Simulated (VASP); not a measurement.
# Si3As2 (Pmmm) in VASP: notebook, part 2 of 2

VASP 6.6.1. Earlier steps stand in the parts before.

### Step 3. Relaxation of cell and atoms, PBE

This run uses another cell than the first one, of 19.06 Å³/atom.

INCAR

```
PREC     = Accurate       # precision mode
ENCUT    = 600            # plane-wave cutoff, eV
EDIFF    = 1E-6           # SCF threshold, eV
ISMEAR   = 0              # smearing method
SIGMA    = 0.1            # smearing width, eV
LREAL    = False          # projectors in reciprocal space
LASPH    = True           # aspherical terms in the spheres
NELM     = 80             # most SCF steps
ALGO     = Normal         # electronic algorithm
ISIF     = 3              # what is computed and relaxed
LWAVE    = False          # write WAVECAR
LCHARG   = False          # write CHGCAR
GGA      = PE             # functional
IBRION   = 2              # ionic algorithm
NSW      = 90             # ionic steps
EDIFFG   = -0.04          # ionic threshold
```

KPOINTS

```
regular mesh
0
Gamma
  4 4 4
```

POSCAR

```
Si3As2
1.0
    4.1439069100      0.0000000000      0.0000000000
    0.0000000000      4.4058049300      0.0000000000
    0.0000000000      0.0000000000      5.2191004800
Si As
3 2
Direct
    0.0000000000      0.2971144900      0.5000000000
    0.0000000000      0.7028855100      0.5000000000
    0.5000000000      0.5000000000      0.5000000000
    0.0000000000      0.0000000000      0.8171360300
    0.0000000000      0.0000000000      0.1828639700
```

Potentials or basis: VASP PAW PBE potentials, release 64 (Si, As).

The run is started by

```console
$ cat potpaw_PBE.64/Si/POTCAR potpaw_PBE.64/As/POTCAR > POTCAR
$ mpirun -np 1 vasp_std > vasp.out
```

Run time: 32 min. Hardware: 1 thread of Intel Xeon 8259CL, shared host; peak memory 0.26 GiB.

It converged, with:

```
Free energy                           : -23.2147 eV
Relaxed volume                        : 32.75 Å³/atom
Relaxed cell                          : a = 3.401 Å, b = 6.169 Å, c = 7.804 Å, α = 90.00°, β = 90.00°, γ = 90.00°
Space group after relaxing (to 0.1 Å) : Pmmm (No. 47)
Pressure after relaxing               : 0.0 GPa
Largest force after relaxing          : 0.008 eV/Å
Band gap on the k mesh                : zero (bands 11 and 12 overlap by 3.20 eV)
```

Forces on the atoms (eV/Å):
```
Si   0.000  0.000  0.000
Si   0.000  0.000  0.000
Si   0.000  0.000  0.000
As   0.000  0.000  0.008
As   0.000  0.000 -0.008
```

Stress tensor (GPa, compression positive):
```
 0.05  0.00  0.00
 0.00 -0.19  0.00
 0.00  0.00  0.08
```

Final structure:
```yaml
crystal:
  lattice:
    - [3.40140, 0.00000, 0.00000]
    - [0.00000, 6.16895, 0.00000]
    - [0.00000, 0.00000, 7.80407]
  atoms:
    - { symbol: Si, position: [0.00000, 0.22885, 0.50000] }
    - { symbol: Si, position: [0.00000, 0.77115, 0.50000] }
    - { symbol: Si, position: [0.50000, 0.50000, 0.50000] }
    - { symbol: As, position: [0.00000, 0.00000, 0.74360] }
    - { symbol: As, position: [0.00000, 0.00000, 0.25640] }
```

Levels at points of the mesh, in eV from the Fermi level:
```csv
k point,band 7,band 8,band 9,band 10,band 11,band 12,band 13,band 14,band 15
"(0.00, 0.00, 0.00)",-2.45,-1.08,-0.93,-0.82,1.87,2.13,2.30,2.47,2.72
"(0.50, 0.00, 0.00)",-3.96,-3.26,-2.50,-2.41,-0.99,0.69,0.69,1.29,2.08
"(0.00, 0.50, 0.00)",-3.76,-1.66,-0.41,0.23,0.31,0.80,2.15,3.01,3.09
"(0.50, 0.50, 0.00)",-2.75,-2.36,-2.35,-1.72,-1.43,-0.86,0.04,2.09,2.80
"(0.00, 0.00, 0.50)",-2.90,-1.40,-0.96,-0.92,1.92,2.05,2.47,2.70,3.26
"(0.50, 0.00, 0.50)",-3.96,-3.18,-2.65,-2.46,-1.70,0.64,0.81,1.67,1.88
"(0.00, 0.50, 0.50)",-3.51,-2.55,-0.41,0.24,0.25,1.30,2.07,2.73,3.10
"(0.50, 0.50, 0.50)",-2.79,-2.51,-2.33,-1.62,-1.59,-1.27,0.02,2.09,3.18
```

Caveat: the k points lie up to 0.46 Å⁻¹ apart in the final cell, too coarse for converged energies and pressures of a metal; the volume moved by over 15 % at a fixed basis, so the end points are rough; this functional lacks dispersion, which binds layers or chains, so the pressure and a relaxed spacing across them are unreliable.

### Step 4. Relaxation of cell and atoms, PBE

INCAR

```
SYSTEM = Si3As2
ALGO = Normal
EDIFF = 1E-7
EDIFFG = -0.04
ENCUT = 600
GGA = PE
IBRION = 2
ISIF = 3
ISMEAR = 0
LASPH = .TRUE.
LCHARG = .FALSE.
LREAL = .FALSE.
LWAVE = .FALSE.
NELM = 60
NSW = 90
PREC = Accurate
SIGMA = 0.1
```

KPOINTS

```
k-points
0
G
  6 4 2
  0 0 0
```

POSCAR

```
Si3As2
1.0
    3.4748107454      0.0000000000      0.0000000000
    0.0000000000      5.9900868379      0.0000000000
    0.0000000000      0.0000000000      7.7516845159
Si As
3 2
Direct
    0.0000000000      0.2273011691      0.5000000000
    0.0000000000      0.7726988309      0.5000000000
    0.5000000000      0.5000000000      0.5000000000
    0.0000000000      0.0000000000      0.7474830279
    0.0000000000      0.0000000000      0.2525169721
```

The run is started by

```console
$ cat potpaw_PBE.64/Si/POTCAR potpaw_PBE.64/As/POTCAR > POTCAR
$ mpirun -np 1 vasp_std > vasp.out
```

Run time: 40 min. Hardware: 1 thread of Intel Xeon 8259CL, shared host; peak memory 0.33 GiB.

Results (log left out):

| Quantity | Value |
| --- | --- |
| Free energy | -23.3432 eV |
| Relaxed volume | 33.33 Å³/atom |
| Relaxed cell | a = 3.120 Å, b = 6.586 Å, c = 8.112 Å, α = 90.00°, β = 90.00°, γ = 90.00° |
| Space group after relaxing (to 0.1 Å) | Pmmm (No. 47) |
| Energy gained by relaxing | 38.7 meV/atom |
| Ionic steps | 26 |
| Pressure after relaxing | -0.1 GPa |
| Largest force after relaxing | 0.039 eV/Å |
| Band gap on the k mesh | zero (bands 11 and 12 overlap by 2.91 eV) |

Forces on the atoms (eV/Å):
```
Si   0.000  0.039  0.000
Si   0.000 -0.039  0.000
Si   0.000  0.000  0.000
As   0.000  0.000 -0.037
As   0.000  0.000  0.037
```

Stress tensor (GPa, compression positive):
```
-0.18  0.00  0.00
 0.00 -0.11  0.00
 0.00  0.00 -0.01
```

Step by step:
| step | energy change (eV) | largest force (eV/Å) | pressure (GPa) | volume (Å³) |
| --- | --- | --- | --- | --- |
| 1 | 0.0000 | 0.3038 | 0.58 | 161.35 |
| 2 | -0.0163 | 0.3129 | -0.32 | 164.09 |
| 3 | -0.0168 | 0.3549 | -0.46 | 164.54 |
| 4 | -0.0352 | 0.2826 | -0.36 | 164.60 |
| 5 | -0.0655 | 0.1729 | -0.19 | 164.68 |
| 6 | -0.0658 | 0.1911 | -0.18 | 164.68 |
| 7 | -0.0694 | 0.0595 | 0.23 | 163.79 |
| 8 | -0.0694 | 0.0617 | 0.23 | 163.80 |
| 9 | -0.0737 | 0.0417 | 0.15 | 164.24 |
| 10 | -0.0838 | 0.1286 | -0.06 | 165.51 |
| 11 | -0.0842 | 0.1940 | -0.12 | 165.89 |
| 12 | -0.0892 | 0.1479 | -0.16 | 165.94 |
| 13 | -0.1202 | 0.1483 | -0.33 | 166.04 |
| 14 | -0.1674 | 0.4467 | -0.25 | 166.01 |
| 15 | -0.1681 | 0.4092 | -0.27 | 166.03 |
| 16 | -0.1698 | 0.4110 | -0.24 | 165.99 |
| 17 | -0.1718 | 0.4052 | -0.16 | 165.89 |
| 18 | -0.1745 | 0.3706 | -0.13 | 165.84 |
| 19 | -0.1810 | 0.2653 | -0.01 | 165.67 |
| 20 | -0.1873 | 0.1695 | 0.22 | 165.32 |
| 21 | -0.1875 | 0.2002 | 0.27 | 165.25 |
| 22 | -0.1890 | 0.1816 | 0.20 | 165.50 |
| 23 | -0.1919 | 0.1281 | -0.01 | 166.24 |
| 24 | -0.1915 | 0.0782 | -0.40 | 167.73 |
| 25 | -0.1927 | 0.0807 | -0.19 | 166.92 |
| 26 | -0.1935 | 0.0388 | -0.10 | 166.66 |

Final structure:
```xyz
5
Lattice="3.1195 0.0000 0.0000 0.0000 6.5856 0.0000 0.0000 0.0000 8.1124" Properties=species:S:1:pos:R:3 pbc="T T T"
Si    0.0000    1.4923    4.0562
Si    0.0000    5.0934    4.0562
Si    1.5598    3.2928    4.0562
As    0.0000    0.0000    5.9234
As    0.0000    0.0000    2.1890
```

Levels at points of the mesh, in eV from the Fermi level:
```
           k point  band 7  band 8  band 9  band 10  band 11  band 12  band 13  band 14  band 15
(0.00, 0.00, 0.00)   -2.71   -1.94   -1.18     0.86     1.38     2.04     3.08     3.21     3.41
(0.50, 0.00, 0.00)   -3.99   -3.93   -3.22    -2.34    -0.79     0.33     0.80     0.84     2.25
(0.00, 0.50, 0.00)   -4.32   -2.03   -0.29     0.41     1.46     1.61     2.11     2.87     3.22
(0.50, 0.50, 0.00)   -3.17   -2.74   -2.55    -2.19    -1.91    -0.69     0.40     0.94     2.61
(0.00, 0.00, 0.50)   -2.98   -1.89   -1.61     0.87     1.77     2.33     3.10     3.18     3.83
(0.50, 0.00, 0.50)   -3.95   -3.75   -3.30    -2.36    -1.20     0.37     0.82     0.98     2.11
(0.00, 0.50, 0.50)   -4.14   -2.60   -0.32     0.73     1.46     1.62     1.86     3.18     3.53
(0.50, 0.50, 0.50)   -3.25   -2.73   -2.57    -2.13    -1.82    -1.14     0.38     0.94     2.87
```

Caveat: the k points lie up to 0.39 Å⁻¹ apart in the final cell, too coarse for converged energies and pressures of a metal; this functional lacks dispersion, which binds layers or chains, so the pressure and a relaxed spacing across them are unreliable.

### Step 5. Single point, PBE

This run uses another cell than the first one, of 32.52 Å³/atom.

INCAR

```
PREC = Accurate ; ENCUT = 520
EDIFF = 1E-7 ; ISMEAR = 0
SIGMA = 0.1 ; LREAL = F
LASPH = T ; NELM = 60
ALGO = Normal ; ISIF = 2
LWAVE = F ; LCHARG = T
GGA = PE ; LELF = T
LVHAR = T ; NBANDS = 19
```

KPOINTS

```
Automatic mesh
0
Gamma
  12 6 6
```

POSCAR

```
Si3As2
1.0
    2.9995363466      0.0000000000      0.0000000000
    0.0000000000      6.6914162886      0.0000000000
    0.0000000000      0.0000000000      8.1020422523
Si As
3 2
Direct
    0.0000000000      0.2216565402      0.5000000000
    0.0000000000      0.7783434598      0.5000000000
    0.5000000000      0.5000000000      0.5000000000
    0.0000000000      0.0000000000      0.7309829048
    0.0000000000      0.0000000000      0.2690170952
```

The run is started by

```console
$ cat potpaw_PBE.64/Si/POTCAR potpaw_PBE.64/As/POTCAR > POTCAR
$ mpirun -np 1 vasp_std > vasp.out
```

Run time: 9.5 min. Hardware: 1 thread of Intel Xeon 8259CL, shared host; peak memory 0.45 GiB.

Results (log left out):

```yaml
Free_energy: -23.3379 eV
Pressure: 0.1 GPa
Largest_force: 0.045 eV/Å
Band_gap_on_the_k_mesh: zero (bands 11 and 12 overlap by 3.18 eV)
```

Forces in eV/Å, atoms in the order of the input:
```
Si   0.000  0.035  0.000
Si   0.000 -0.035  0.000
Si   0.000  0.000  0.000
As   0.000  0.000  0.045
As   0.000  0.000 -0.045
```

Stress tensor (GPa, compression positive):
```
0.00 0.00 0.00
0.00 0.06 0.00
0.00 0.00 0.15
```

Levels at points of the mesh, in eV from the Fermi level:
| k point | band 9 | band 10 | band 11 | band 12 | band 13 | band 14 |
| --- | --- | --- | --- | --- | --- | --- |
| (0.00, 0.00, 0.00) | -1.41 | 0.78 | 1.62 | 1.63 | 3.13 | 3.30 |
| (0.50, 0.00, 0.00) | -3.54 | -2.29 | -0.72 | 0.19 | 0.37 | 0.87 |
| (0.00, 0.50, 0.00) | -0.56 | 0.11 | 1.77 | 2.27 | 2.28 | 2.59 |
| (0.50, 0.50, 0.00) | -2.53 | -2.47 | -2.06 | -0.63 | 0.40 | 0.46 |
| (0.00, 0.00, 0.50) | -1.83 | 1.09 | 1.63 | 1.90 | 3.28 | 3.81 |
| (0.50, 0.00, 0.50) | -3.61 | -2.31 | -1.13 | 0.22 | 0.53 | 0.86 |
| (0.00, 0.50, 0.50) | -0.59 | 0.40 | 1.53 | 2.28 | 2.28 | 3.38 |
| (0.50, 0.50, 0.50) | -2.49 | -2.47 | -1.97 | -1.08 | 0.40 | 0.45 |

Caveat: this functional lacks dispersion, which binds layers or chains, so the pressure and a relaxed spacing across them are unreliable.

### Step 6. Summary

```tsv
task	cell	k mesh	cutoff (eV)	gap on the mesh (eV)	pressure (GPa)	relaxed volume (Å³/atom)	largest force (eV/Å)
single point	a = 3.475, b = 5.990, c = 7.752 Å, 5 atoms, atomic positions A	4 × 4 × 4	520	none	0.2	-	0.06
relaxation of cell and atoms	relaxed from a = 4.144, b = 4.406, c = 5.219 Å, 5 atoms, atomic positions B	4 × 4 × 4	600	none	0.0	32.75	0.01
relaxation of cell and atoms	relaxed from a = 3.475, b = 5.990, c = 7.752 Å, 5 atoms, atomic positions A	6 × 4 × 2	600	none	-0.1	33.33	0.04
single point	a = 3.000, b = 6.691, c = 8.102 Å, 5 atoms, atomic positions C	12 × 6 × 6	520	none	0.1	-	0.05
```

Alike in all rows: level PBE; potentials or basis VASP PAW PBE potentials, release 64 (Si, As); no spin polarisation; smearing gaussian 0.1 eV.

Caveats: some runs use coarse meshes; this functional lacks dispersion, which binds layers or chains, so the pressure and a relaxed spacing across them are unreliable; the volume moved by over 15 % at a fixed basis, so the end points are rough (at least some runs).

Absolute energies hang on the potentials; compare differences alone.
